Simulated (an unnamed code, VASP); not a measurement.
# Two plane-wave programs on Sr2H4OsO6

Contents of POSCAR:

```
Sr2H4OsO6
1.0
    0.0000000000      5.5392810000      0.0000000000
    5.5392810000      0.0000000000      0.0000000000
    2.7696400000      2.7696400000     -4.6694540000
Os Sr O H
1 2 6 4
Direct
    0.5000000000      0.5000000000      0.0000000000
    0.2500000000      0.7500000000      0.5000000000
    0.7500000000      0.2500000000      0.5000000000
    0.3147000000      0.3147000000      0.3706000000
    0.6853000000      0.6853000000      0.6294000000
    0.7520000000      0.7520000000      0.0000000000
    0.7520000000      0.2480000000      0.0000000000
    0.2480000000      0.2480000000      0.0000000000
    0.2480000000      0.7520000000      0.0000000000
    0.8747970000      0.8747970000      0.0000000000
    0.8747970000      0.1252030000      0.0000000000
    0.1252030000      0.1252030000      0.0000000000
    0.1252030000      0.8747970000      0.0000000000
```

The input INCAR.step1:

```
SYSTEM = Sr2H4OsO6
  PREC = Accurate
  ENCUT = 660
  ISMEAR = -1
  SIGMA = 0.1
  LREAL = .False.
  LASPH = .True.
  NELM = 120
  NBANDS = 46
  GGA = PE
  ALGO = Normal
  EDIFF = 1E-5
  LWAVE = .True.
  LCHARG = .False.
  GGA_COMPAT = .False.
```

File INCAR.step2:

```
SYSTEM = Sr2H4OsO6
  PREC = Accurate
  ENCUT = 660
  EDIFF = 1E-6
  ISMEAR = -1
  SIGMA = 0.1
  LREAL = .False.
  LASPH = .True.
  NELM = 120
  ALGO = Normal
  ISIF = 2
  LWAVE = .False.
  LCHARG = .True.
  METAGGA = R2SCAN
  LMIXTAU = .True.
  LELF = .True.
  LVHAR = .True.
  NBANDS = 46
  ISTART = 1
  GGA_COMPAT = .False.
```

KPOINTS

```
regular mesh
0
Gamma
  7 7 7
  0 0 0
```

Input for the unnamed code:

```yaml
crystal:
  lattice:
    - [0.0, 5.539281, 0.0]
    - [5.539281, 0.0, 0.0]
    - [2.76964, 2.76964, -4.669454]
  atoms:
    - { symbol: Os, position: [0.5, 0.5, 0.0] }
    - { symbol: Sr, position: [0.25, 0.75, 0.5] }
    - { symbol: Sr, position: [0.75, 0.25, 0.5] }
    - { symbol: O, position: [0.3147, 0.3147, 0.3706] }
    - { symbol: O, position: [0.6853, 0.6853, 0.6294] }
    - { symbol: O, position: [0.752, 0.752, 0.0] }
    - { symbol: O, position: [0.752, 0.248, 0.0] }
    - { symbol: O, position: [0.248, 0.248, 0.0] }
    - { symbol: O, position: [0.248, 0.752, 0.0] }
    - { symbol: H, position: [0.874797, 0.874797, 0.0] }
    - { symbol: H, position: [0.874797, 0.125203, 0.0] }
    - { symbol: H, position: [0.125203, 0.125203, 0.0] }
    - { symbol: H, position: [0.125203, 0.874797, 0.0] }
  symmetry: { tolerance: 0.0003 }
kpoints:
  mp_grid: { grid: [7, 7, 7], shift: [0, 0, 0] }
  band_path:
    path:
      - [0.0, 0.0, 0.0]
      - [0.5, 0.5, 0.5]
      - [0.5, 0.5, 0.25]
      - [0.0, 0.5, 0.0]
      - [0.0, 0.0, 0.0]
      - [0.0, 0.0, -0.5]
      - [0.0, 0.3240924, -0.3379538]
      - [0.0, 0.6759076, 0.3379538]
      - [0.0, 0.0, 0.0]
      - [0.5, 0.5, 0.5]
      - [0.3240924, 0.6759076, 0.5]
    npoints: 6
magnetization:
  spin_polarized: false
scf:
  occupations: { method: fermi_dirac }
  lower_state_search: "off"
  max_iter: 200
hamiltonian:
  pseudopotentials: { kind: paw }
  xc: r2scan
basis:
  ecutwfc: 500
  fft_grid_basis: typed
output:
  forces: true
  stress: true
  eigenvalues: true
  bader: true
  populations: true
  elf: true
  write_potential: true
  volumetric_format: npy
  dos:
    e_range: [-12, 8]
    de: 0.05
    projected: { site_lists: { H: [H], O: [O], Os: [Os], Sr: [Sr] } }
checkpoint:
  read: saved_state
```

Alike in both runs: task single point; functional r2SCAN; k mesh 7 × 7 × 7; no spin polarisation.

```csv
,VASP,unnamed code
version,VASP 6.6.1,unnamed code
potentials or method,"VASP PAW PBE potentials, release 64 (Os, Sr_sv, O, H), cutoff 660 eV",PAW plane waves
occupations,"fermi-dirac, width 0.1 eV",fermi-dirac
valence electrons in the cell,68,76
```

```tsv
	VASP	unnamed code	unnamed code less VASP
pressure (GPa)	12.7	11.3	-1.34
traceless stress, the component that is largest in VASP (GPa)	2.63	2.62	-0.011
rms of the force components (eV/Å)	1.775	1.677	-0.0975
```

VASP's potentials were made for PBE, not for r2SCAN. Atom by atom the forces differ by 0.116 eV/Å (rms over components). VASP's potentials hold 68 valence electrons a cell and the unnamed code's 76, so a difference there can come from the potentials and not from the codes.

Spin-orbit coupling is off throughout.
